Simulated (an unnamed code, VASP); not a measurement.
**One calculation of PbO2, two programs**

The input INCAR:

```
SYSTEM = PbO2
  PREC = Accurate
  ENCUT = 520
  EDIFF = 1E-6
  ISMEAR = -1
  SIGMA = 0.02
  LREAL = .FALSE.
  LASPH = .TRUE.
  NELM = 100
  ALGO = Normal
  ISIF = 2
  LWAVE = .FALSE.
  LCHARG = .FALSE.
  GGA = CA
  NBANDS = 35
```

KPOINTS

```
Automatic mesh
0
G
  8 8 8
  0 0 0
```

Contents of POSCAR:

```
PbO2
1.0
   -2.1141963130      2.1141963130      5.3707170953
    2.1141963130     -2.1141963130      5.3707170953
    2.1141963130      2.1141963130     -5.3707170953
Pb O
2 4
Direct
    0.7500000000      0.2500000000      0.5000000000
    0.0000000000      0.0000000000      0.0000000000
    0.5479048298      0.0479048298      0.5000000000
    0.7979048298      0.7979048298      0.0000000000
    0.2020951702      0.2020951702      0.0000000000
    0.9520951702      0.4520951702      0.5000000000
```

Input for the unnamed code:

```yaml
crystal:
  lattice:
    - [-2.114196313, 2.114196313, 5.3707170953]
    - [2.114196313, -2.114196313, 5.3707170953]
    - [2.114196313, 2.114196313, -5.3707170953]
  atoms:
    - { symbol: Pb, position: [0.75, 0.25, 0.5] }
    - { symbol: Pb, position: [0.0, 0.0, 0.0] }
    - { symbol: O, position: [0.5479048298, 0.0479048298, 0.5] }
    - { symbol: O, position: [0.7979048298, 0.7979048298, 0.0] }
    - { symbol: O, position: [0.2020951702, 0.2020951702, 0.0] }
    - { symbol: O, position: [0.9520951702, 0.4520951702, 0.5] }
kpoints:
  mp_grid: { grid: [8, 8, 8] }
  band_path:
    path:
      - [0.0, 0.0, 0.0]
      - [0.0, 0.0, 0.5]
      - [0.25, 0.25, 0.25]
      - [0.0, 0.5, 0.0]
      - [0.5, 0.5, -0.5]
      - [0.2887405764, 0.7112594236, -0.2887405764]
      - [-0.2887405764, 0.2887405764, 0.2887405764]
      - [-0.0774811528, 0.0774811528, 0.5]
      - [0.5, 0.5, -0.0774811528]
    npoints: 1
hamiltonian:
  xc: lda
scf:
  occupations: { method: fermi_dirac, width: 0.02 }
  n_extra_bands: 5
output:
  forces: true
  stress: true
  eigenvalues: true
```

Alike in both runs: task single point; functional LDA; k mesh 8 × 8 × 8; occupations fermi-dirac, width 0.02 eV; no spin polarisation.

|  | VASP | unnamed code |
| --- | --- | --- |
| version | VASP 6.6.1 | unnamed code |
| potentials or method | VASP PAW LDA potentials, release 64 (Pb_d, O) | plane waves, PAW |
| plane-wave cutoff (eV) | 520 | 420 |
| valence electrons in the cell | 52 | 52 |

|  | VASP | unnamed code | unnamed code less VASP |
| --- | --- | --- | --- |
| pressure (GPa) | -2.5 | -2.8 | -0.34 |
| traceless stress, the component that is largest in VASP (GPa) | -0.01 | -0.23 | -0.219 |
| rms of the force components (eV/Å) | 0.045 | 0.057 | +0.0124 |

LDA's correlation is that of Perdew and Zunger in VASP and of Perdew and Wang (1992) in the unnamed code. Atom by atom the forces differ by 0.012 eV/Å (rms over components).

Spin-orbit coupling is off throughout.

Cost of the runs:

|  | unnamed code | VASP |
| --- | --- | --- |
| wall time | 4.2 s | not given |
| run on | 2 threads | 1 core |
| processor | AMD EPYC 7R13 (Zen 3) | virtual AMD Turin |
| launch command | `dft run input.yaml --threads 2 --pin off --max-ram 29491MiB --backend cpu --events-out ev --progress --plain --runs-dir out` | `mpirun -np 1 vasp_std > vasp.out` |

Each time is that of a single run on a shared host, so it is rough. A time includes anything else that the run computed. The unnamed code was a development build.
